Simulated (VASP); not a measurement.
# Rb (Fd-3m) in VASP: further runs

Rb is run at these levels: revPBE; tasks: single point.

All numbers are computed with VASP 6.6.1; they aren't measurements. Logs are shortened: lines on timing, memory, paths and dates and some standing lists are left out, and cuts for length are marked.

### Step 1. The cell of the first run

The structure is cubic, space group Fd-3m (No. 227). The conventional cell has a = 10.329 Å, b = 10.329 Å, c = 10.329 Å, α = 90.00°, β = 90.00°, γ = 90.00°. Rb (site symmetry -43m) has 4 Rb at 4.47 Å within 5.9 Å.

This isn't the form of Rb at room conditions, which is bcc.

### Step 2. Single point, revPBE (137.77 Å³/atom)

INCAR

```
SYSTEM = Rb
ALGO     = Normal         ! electronic algorithm
EDIFF    = 1E-7           ! SCF threshold, eV
ENCUT    = 520            ! plane-wave cutoff, eV
GGA      = RE             ! functional
ISIF     = 2              ! what is computed and relaxed
ISMEAR   = -1             ! smearing method
LASPH    = .True.         ! aspherical terms in the spheres
LCHARG   = .False.        ! write CHGCAR
LREAL    = .False.        ! projectors in reciprocal space
LWAVE    = .False.        ! write WAVECAR
NBANDS   = 16             ! bands
NELM     = 100            ! most SCF steps
PREC     = Accurate       ! precision mode
SIGMA    = 0.1            ! smearing width, eV
```

KPOINTS

```
k-points
0
Gamma
  6 6 6
  0 0 0
```

POSCAR

```
Rb
1.0
    0.0000000000      5.1647485373      5.1647485373
    5.1647485373      0.0000000000      5.1647485373
    5.1647485373      5.1647485373      0.0000000000
Rb
2
Direct
    0.1250000000      0.1250000000      0.1250000000
    0.8750000000      0.8750000000      0.8750000000
```

Potentials or basis: VASP PAW PBE potentials, release 64 (Rb_sv).

Launch:

```bash
$ cat potpaw_PBE.64/Rb_sv/POTCAR > POTCAR
$ mpirun -np 1 vasp_std > vasp.out
```

OUTCAR:

```text
SYSTEM = Rb
   EDIFF = 1E-7
   ENCUT = 520
   GGA = RE
   ISIF = 2
   ISMEAR = -1
   LASPH = .True.
   LREAL = .False.
   NELM = 100
   PREC = Accurate

 ion  position               nearest neighbor table
   1  0.125  0.125  0.125-   2 4.47   2 4.47   2 4.47   2 4.47
   2  0.875  0.875  0.875-   1 4.47   1 4.47   1 4.47   1 4.47

  LATTYP: Found a face centered cubic cell.
 ALAT       =    10.3294970746

  Lattice vectors:

 A1 = (   0.0000000000,   5.1647485373,   5.1647485373)
 A2 = (   5.1647485373,   0.0000000000,   5.1647485373)
 A3 = (   5.1647485373,   5.1647485373,   0.0000000000)

Analysis of symmetry for initial positions (statically):
=====================================================================
 Subroutine PRICEL returns:
 Original cell was already a primitive cell.

 Routine SETGRP: Setting up the symmetry group for a
 face centered cubic supercell.

 Subroutine GETGRP returns: Found 48 space group operations
 (whereof 12 operations were pure point group operations)
 out of a pool of 48 trial point group operations.

The static configuration has the point symmetry D_3d.
 The point group associated with its full space group is O_h .

Analysis of symmetry for dynamics (positions and initial velocities):
=====================================================================
 Subroutine PRICEL returns:
 Original cell was already a primitive cell.

 Routine SETGRP: Setting up the symmetry group for a
 face centered cubic supercell.

 Subroutine GETGRP returns: Found 48 space group operations
 (whereof 12 operations were pure point group operations)
 out of a pool of 48 trial point group operations.

The dynamic configuration has the point symmetry D_3d.
 The point group associated with its full space group is O_h .

 Subroutine INISYM returns: Found 48 space group operations
 (whereof 12 operations are pure point group operations),
 and found     1 'primitive' translations

----------------------------------------------------------------------------------------

                                     Primitive cell

  volume of cell :     275.5355

  direct lattice vectors                    reciprocal lattice vectors
     0.000000000  5.164748537  5.164748537    -0.096810134  0.096810134  0.096810134
     5.164748537  0.000000000  5.164748537     0.096810134 -0.096810134  0.096810134
     5.164748537  5.164748537  0.000000000     0.096810134  0.096810134 -0.096810134

  length of vectors
     7.304057428  7.304057428  7.304057428     0.167680071  0.167680071  0.167680071

  position of ions in fractional coordinates (direct lattice)
     0.125000000  0.125000000  0.125000000
     0.875000000  0.875000000  0.875000000

  ion indices of the primitive-cell ions
   primitive index   ion index
                 1           1
                 2           2

----------------------------------------------------------------------------------------

 KPOINTS: k-points

Automatic generation of k-mesh.
 Grid dimensions read from file:
 generate k-points for:    6    6    6

 Generating k-lattice:

  Cartesian coordinates                     Fractional coordinates (reciprocal lattice)
    -0.016135022  0.016135022  0.016135022     0.166666667  0.000000000  0.000000000
     0.016135022 -0.016135022  0.016135022     0.000000000  0.166666667  0.000000000
     0.016135022  0.016135022 -0.016135022     0.000000000  0.000000000  0.166666667

  Length of vectors
     0.027946679  0.027946679  0.027946679

  Shift w.r.t. Gamma in fractional coordinates (k-lattice)
     0.000000000  0.000000000  0.000000000

 Subroutine IBZKPT returns following result:
 ===========================================

 Found     16 irreducible k-points:

 Following reciprocal coordinates:
            Coordinates               Weight
  0.000000  0.000000  0.000000      1.000000
  0.166667  0.000000  0.000000      8.000000
  0.333333  0.000000  0.000000      8.000000
  0.500000  0.000000  0.000000      4.000000
  0.166667  0.166667  0.000000      6.000000
  0.333333  0.166667  0.000000     24.000000
[... 8 lines left out ...]
 -0.333333  0.333333  0.166667     24.000000
 -0.333333  0.500000  0.166667     12.000000
   k-points           NKPTS =     16   k-points in BZ     NKDIM =     16   number of bands    NBANDS=     16
   number of dos      NEDOS =    301   number of ions     NIONS =      2
   total plane-waves  NPLWV = 157464
   dimension x,y,z NGX =    54 NGY =   54 NGZ =   54
   dimension x,y,z NGXF=   108 NGYF=  108 NGZF=  108
   ions per type =               2
   NGX,Y,Z   is equivalent  to a cutoff of  12.29, 12.29, 12.29 a.u.
   NGXF,Y,Z  is equivalent  to a cutoff of  24.58, 24.58, 24.58 a.u.
 SYSTEM =  Rb
   PREC   = accura    normal or accurate (medium, high low for compatibility)
   ISTART =      0    job   : 0-new  1-cont  2-samecut
   ICHARG =      2    charge: 1-file 2-atom 10-const
   ISPIN  =      1    spin polarized calculation?
   LNONCOLLINEAR =      F non collinear calculations
   LSORBIT =      F    spin-orbit coupling
   LASPH  =      T    aspherical Exc in radial PAW
   ENCUT  =  520.0 eV  38.22 Ry    6.18 a.u.  13.58 13.58 13.58*2*pi/ulx,y,z
   NELM   =    100;   NELMIN=  2; NELMDL= -5     # of ELM steps
   EDIFF  = 0.1E-06   stopping-criterion for ELM
   LREAL  =      F    real-space projection
   EDIFFG = 0.1E-05   stopping-criterion for IOM
   NSW    =      0    number of steps for IOM
   IBRION =     -1    ionic relax: 0-MD 1-quasi-New 2-CG
   NFREE  =      0    steps in history (QN), initial steepest desc. (CG)
   ISIF   =      2    stress and relaxation
   ISYM   =      2    0-nonsym 1-usesym 2-fastsym
   POTIM  = 0.5000    time-step for ionic-motion
   TEBEG  =    0.0;   TEEND  =   0.0 temperature during run
   PSTRESS=    0.0 pullay stress
   NELECT =      18.0000    total number of electrons
   NUPDOWN=      -1.0000    fix difference up-down
   EMIN   =  10.00;   EMAX   =-10.00  energy-range for DOS
   EFERMI =   0.00;   METHOD = LEGACY
   ISMEAR =    -1;   SIGMA  =   0.10  broadening in eV -4-tet -1-fermi 0-gaus
   EFERMI_NEDOS =   21; number of points for ismear=-14 and -15
   IALGO  =     38    algorithm
   IMIX   =      4    mixing-type and parameters
     AMIX     =   0.40;   BMIX     =  1.00
     AMIX_MAG =   1.60;   BMIX_MAG =  1.00
  volume/ion in A,a.u.               =     137.77       929.70
  Fermi-wavevector in a.u.,A,eV,Ry     =   0.659336  1.245964  5.914770  0.434723
  Thomas-Fermi vector in A             =   1.731439
   LORBIT       =      0    0 simple, 1 ext, 2 COOP (PROOUT), +10 PAW based schemes
   GGA     = RE    functional components
   LHFCALC =     F    Hartree Fock is set to
   AEXX    =    0.0000 exact exchange contribution
   IVDW    =     0    specifies the selected vdW correction
   LEPSILON=     F    determine dielectric tensor
   LRPA    =     F    only Hartree local field effects (RPA)
 non-spin polarized calculation
  energy-cutoff  :      520.00
  volume of cell :      275.54
 maximum number of plane-waves:      7463
   NGX = 27   NGY = 27   NGZ = 27

 number of electron      18.0000000 magnetization

 Free energy of the ion-electron system (eV)
  ---------------------------------------------------
  ext. energy  EPLUGINS =         0.00000000
  ---------------------------------------------------
  free energy    TOTEN  =        -1.17861582 eV

  energy without entropy =       -1.12026150  energy(sigma->0) =       -1.14943866

 E-fermi :  -0.5783     XC(G=0):  -4.3853

 val. band max:       -0.6234904759   @ k =   0.5000   0.0000   0.0000
 cond. band min:      -0.5580414174   @ k =   0.5000   0.5000   0.0000
 fundamental gap:      0.0654490585
 Fermi energy:        -0.5783053974

 k-point     1 :       0.0000    0.0000    0.0000
  band No.  band energies     occupation
      1     -29.9937      2.00000
      2     -29.9808      2.00000
      3     -14.1146      2.00000
      4     -14.1146      2.00000
      5     -14.1146      2.00000
      6     -14.0363      2.00000
[... 8 lines left out ...]
     15       1.7500      0.00000
     16       1.7500      0.00000

 k-point     2 :       0.1667    0.0000    0.0000
  band No.  band energies     occupation
      1     -29.9931      2.00000
      2     -29.9814      2.00000
      3     -14.1167      2.00000
      4     -14.1167      2.00000
      5     -14.1139      2.00000
      6     -14.0374      2.00000
[... 8 lines left out ...]
     15       1.6781      0.00000
     16       1.8818      0.00000

 k-point     3 :       0.3333    0.0000    0.0000
  band No.  band energies     occupation
      1     -29.9915      2.00000
      2     -29.9829      2.00000
      3     -14.1207      2.00000
      4     -14.1207      2.00000
      5     -14.1126      2.00000
      6     -14.0397      2.00000
[... 8 lines left out ...]
     15       1.6891      0.00000
     16       2.1296      0.00000

 k-point     4 :       0.5000    0.0000    0.0000
  band No.  band energies     occupation
      1     -29.9905      2.00000
      2     -29.9840      2.00000
      3     -14.1226      2.00000
      4     -14.1226      2.00000
      5     -14.1119      2.00000
      6     -14.0408      2.00000
[... 8 lines left out ...]
     15       1.6879      0.00000
     16       2.2886      0.00000
[... 172 lines left out ...]
 k-point    14 :       0.5000    0.3333    0.1667
  band No.  band energies     occupation
      1     -29.9900      2.00000
      2     -29.9844      2.00000
      3     -14.1292      2.00000
      4     -14.1257      2.00000
      5     -14.0964      2.00000
      6     -14.0559      2.00000
[... 8 lines left out ...]
     15       1.8627      0.00000
     16       2.2209      0.00000

 k-point    15 :      -0.3333    0.3333    0.1667
  band No.  band energies     occupation
      1     -29.9888      2.00000
      2     -29.9856      2.00000
      3     -14.1313      2.00000
      4     -14.1275      2.00000
      5     -14.0905      2.00000
      6     -14.0619      2.00000
[... 8 lines left out ...]
     15       1.9736      0.00000
     16       2.1630      0.00000

 k-point    16 :      -0.3333    0.5000    0.1667
  band No.  band energies     occupation
      1     -29.9872      2.00000
      2     -29.9872      2.00000
      3     -14.1308      2.00000
      4     -14.1308      2.00000
      5     -14.0763      2.00000
      6     -14.0763      2.00000
[... 8 lines left out ...]
     15       2.1329      0.00000
     16       2.1329      0.00000

------------------------ aborting loop because EDIFF is reached ----------------------------------------

  FORCE on cell =-STRESS in cart. coord.  units (eV):
  Direction    XX          YY          ZZ          XY          YZ          ZX
  --------------------------------------------------------------------------------------
  -------------------------------------------------------------------------------------
  Total        0.2046217      0.2046217      0.2046217      0.0000000      0.0000000      0.0000000
  in kB        1.1898297      1.1898297      1.1898297      0.0000000      0.0000000      0.0000000
  external PRESSURE =       1.1898297 kB  Pullay stress =       0.0000000 kB

 VOLUME and BASIS-vectors are now :
 -----------------------------------------------------------------------------
  energy-cutoff  :      520.00
  volume of cell :      275.54
      direct lattice vectors                 reciprocal lattice vectors
     0.000000000  5.164748537  5.164748537    -0.096810134  0.096810134  0.096810134
     5.164748537  0.000000000  5.164748537     0.096810134 -0.096810134  0.096810134
     5.164748537  5.164748537  0.000000000     0.096810134  0.096810134 -0.096810134

 POSITION                                       TOTAL-FORCE (eV/Angst)
 -----------------------------------------------------------------------------------
      1.29119      1.29119      1.29119         0.000000      0.000000      0.000000
      9.03831      9.03831      9.03831        -0.000000     -0.000000     -0.000000
 -----------------------------------------------------------------------------------
    total drift:                               -0.000000      0.000000     -0.000000

  FREE ENERGIE OF THE ION-ELECTRON SYSTEM (eV)
  ---------------------------------------------------
  free  energy   TOTEN  =        -1.1786158178 eV

  energy  without entropy=       -1.1202615037  energy(sigma->0) =       -1.14943866
```

Wall time 2.4 min (1 thread of Oxide Virtual Turin-like, shared host); peak memory 0.36 GiB.

What came out:

```
Free energy            : -1.1786 eV
Pressure               : 0.1 GPa
Band gap on the k mesh : zero (bands 9 and 10 overlap by 0.17 eV)
```

Caveat: the PAW data sets were made with another functional, which shifts forces and pressure a little.

### Step 3. Single point, revPBE (144.03 Å³/atom)

This run uses another cell than the first one, of 144.03 Å³/atom.

INCAR

```
SYSTEM = Rb
PREC = Accurate ; ENCUT = 520
EDIFF = 1E-6 ; ISMEAR = -1
SIGMA = 0.1 ; LREAL = .FALSE.
LASPH = .TRUE. ; NELM = 60
ALGO = Normal ; ISIF = 2
LWAVE = .FALSE. ; LCHARG = .FALSE.
GGA = RE ; NBANDS = 16
```

KPOINTS

```
regular mesh
0
G
  6 6 6
  0 0 0
```

POSCAR

```
Rb
1.0
    0.0000000000      5.2418457028      5.2418457028
    5.2418457028      0.0000000000      5.2418457028
    5.2418457028      5.2418457028      0.0000000000
Rb
2
Direct
    0.1250000000      0.1250000000      0.1250000000
    0.8750000000      0.8750000000      0.8750000000
```

Potentials or basis: VASP PAW PBE potentials, release 64 (Rb_sv).

Launch:

```bash
$ cat potpaw_PBE.64/Rb_sv/POTCAR > POTCAR
$ mpirun -np 1 vasp_std > vasp.out
```

It took 2.8 min on 1 thread of Oxide Virtual Turin-like, shared host; peak memory 0.4 GiB.

The run converged. Its results:

```yaml
Free_energy: -1.1861 eV
Pressure: 0.1 GPa
Band_gap_on_the_k_mesh: zero (bands 9 and 10 overlap by 0.14 eV)
```

Levels at points of the mesh, in eV from the Fermi level:
```
           k point  band 6  band 7  band 8  band 9  band 10  band 11  band 12  band 13
(0.00, 0.00, 0.00)  -13.46  -13.46  -13.46   -1.47     2.01     2.01     2.01     2.24
(0.50, 0.00, 0.00)  -13.46  -13.45  -13.45   -0.57    -0.03     1.76     1.76     1.98
(0.50, 0.50, 0.00)  -13.49  -13.44  -13.44    0.02     0.02     1.11     1.11     1.55
```

Caveat: the PAW data sets were made with another functional, which shifts forces and pressure a little.

### Step 4. Single point, revPBE (150.29 Å³/atom)

This run uses another cell than the first one, of 150.29 Å³/atom.

INCAR

```
SYSTEM = Rb
  PREC = Accurate
  ENCUT = 520
  EDIFF = 1E-6
  ISMEAR = -1
  SIGMA = 0.1
  LREAL = .FALSE.
  LASPH = .TRUE.
  NELM = 100
  ALGO = Normal
  ISIF = 2
  LWAVE = .FALSE.
  LCHARG = .FALSE.
  GGA = RE
  NBANDS = 16
```

KPOINTS is that of step 3.

POSCAR

```
Rb
1.0
    0.0000000000      5.3167393314      5.3167393314
    5.3167393314      0.0000000000      5.3167393314
    5.3167393314      5.3167393314      0.0000000000
Rb
2
Direct
    0.1250000000      0.1250000000      0.1250000000
    0.8750000000      0.8750000000      0.8750000000
```

Launch:

```bash
$ cat potpaw_PBE.64/Rb_sv/POTCAR > POTCAR
$ mpirun -np 1 vasp_std > vasp.out
```

Run time: 2.1 min. Hardware: 1 thread of Oxide Virtual Turin-like, shared host; peak memory 0.4 GiB.

The run converged. Its results:

- Free energy: -1.1901 eV
- Pressure: 0.0 GPa
- Band gap on the k mesh: zero (bands 9 and 10 overlap by 0.11 eV)

Levels at points of the mesh, in eV from the Fermi level:
| k point | band 7 | band 8 | band 9 | band 10 | band 11 | band 12 |
| --- | --- | --- | --- | --- | --- | --- |
| (0.00, 0.00, 0.00) | -13.46 | -13.46 | -1.42 | 1.99 | 1.99 | 1.99 |
| (0.50, 0.00, 0.00) | -13.45 | -13.45 | -0.56 | -0.01 | 1.77 | 1.77 |
| (0.50, 0.50, 0.00) | -13.45 | -13.45 | 0.01 | 0.01 | 1.12 | 1.12 |

Caveat: the PAW data sets were made with another functional, which shifts forces and pressure a little.

### Step 5. The runs side by side

| cell | gap on the mesh (eV) | pressure (GPa) |
| --- | --- | --- |
| a = 7.304 Å, angles 60.0°, 2 atoms | none | 0.1 |
| a = 7.413 Å, angles 60.0°, 2 atoms | none | 0.1 |
| a = 7.519 Å, angles 60.0°, 2 atoms | none | 0.0 |

Alike in all rows: task single point; level revPBE; potentials or basis VASP PAW PBE potentials, release 64 (Rb_sv); no spin polarisation; k mesh 6 × 6 × 6; cutoff (eV) 520; smearing fermi-dirac 0.1 eV.

Caveats: the PAW data sets were made with another functional, which shifts forces and pressure a little.

Total energies depend on the potentials used, so only differences within one code and one set of settings carry meaning.

The gap in the log of VASP goes by the Fermi energy; the results here count the filled bands.